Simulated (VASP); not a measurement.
A run of VASP 6.6.1 is set up as follows.

POSCAR

```
Ni
1.0
    3.1134122001      0.0000000000      0.0000000000
   -1.5567061001      2.6962940578      0.0000000000
    0.0000000000      0.0000000000      5.1371301302
Ni
4
Direct
    0.3333333333      0.6666666667      0.4375000000
    0.6666666667      0.3333333333      0.9375000000
    0.6666666667      0.3333333333      0.5625000000
    0.3333333333      0.6666666667      0.0625000000
```

INCAR.step1

```
ALGO = Normal
EDIFF = 1E-5
ENCUT = 760
GGA = PE
GGA_COMPAT = F
ISMEAR = 0
ISPIN = 2
LASPH = T
LCHARG = F
LMAXMIX = 4
LREAL = F
LWAVE = T
MAGMOM = 2 2 2 2
NBANDS = 48
NELM = 200
PREC = Accurate
SIGMA = 0.1
```

INCAR.step2

```
ALGO = Normal
EDIFF = 1E-6
ENCUT = 760
GGA_COMPAT = F
ISIF = 2
ISMEAR = 0
ISPIN = 2
ISTART = 1
LASPH = T
LCHARG = F
LMAXMIX = 4
LMIXTAU = T
LORBIT = 11
LREAL = F
LWAVE = F
MAGMOM = 2 2 2 2
METAGGA = R2SCAN
NBANDS = 48
NELM = 200
PREC = Accurate
SIGMA = 0.1
```

KPOINTS

```
k-points
0
Gamma
  6 6 4
```

Potentials or basis: VASP PAW PBE potentials, release 64 (Ni_sv_GW).

Command:

```console
$ cat potpaw_PBE.64/Ni_sv_GW/POTCAR > POTCAR
$ cp INCAR.step1 INCAR
$ mpirun -np 1 vasp_std > vasp.out
$ cp INCAR.step2 INCAR
$ mpirun -np 1 vasp_std > vasp.out
```

Q: Estimate the net moment.

A: 3.13 μB per cell.

Q: What does it give for the pressure?

A: 100.1 GPa.

Stress tensor (GPa, compression positive):
```
102.41   0.00   0.00
  0.00 102.41   0.00
  0.00   0.00  95.37
```

Caveat: the k points lie up to 0.39 Å⁻¹ apart; the PAW data sets were made with another functional, which shifts forces and pressure a little.

The r2SCAN single point behind this (4 atoms in its input) took 19 min of wall time on one MPI rank of Intel Xeon Platinum 8259CL (Skylake/Cascade Lake). The host was shared with other jobs, which can slow a run.
